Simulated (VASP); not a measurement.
A run of VASP 6.6.1:

Contents of INCAR:

```
  PREC = Accurate
  ENCUT = 600
  EDIFF = 1E-6
  ISMEAR = 0
  SIGMA = 0.1
  LREAL = F
  LASPH = T
  NELM = 200
  ALGO = Normal
  ISIF = 2
  LWAVE = F
  LCHARG = T
  ISPIN = 2
  MAGMOM = 0 0 1
  LORBIT = 11
  GGA = PE
  LELF = T
  LVHAR = T
  NBANDS = 16
  GGA_COMPAT = F
```

KPOINTS

```
regular mesh
0
Gamma
  6 6 6
```

File POSCAR:

```
Be2N
1.0
    1.7434921600      1.0066056700      2.1785307200
   -1.7434921600      1.0066056700      2.1785307200
    0.0000000000     -2.0132113300      2.1785307200
Be N
2 1
Direct
    0.1819931500      0.1819931500      0.1819931500
    0.8180068500      0.8180068500      0.8180068500
    0.5000000000      0.5000000000      0.5000000000
```

Potentials or basis: VASP PAW PBE potentials, release 64 (Be, N).

Launch:

```sh
$ cat potpaw_PBE.64/Be/POTCAR potpaw_PBE.64/N/POTCAR > POTCAR
$ mpirun -np 1 vasp_std > vasp.out
```

Hardware: 1 thread of Intel(R) Xeon(R) Processor (Emerald Rapids) (shared host).

**Question.** Estimate the wall time of this run.

**Answer.** It took 23 s on 1 thread of Intel(R) Xeon(R) Processor (Emerald Rapids) (shared host), peak memory 0.15 GiB. Counts: scf iterations 13, k points 32.
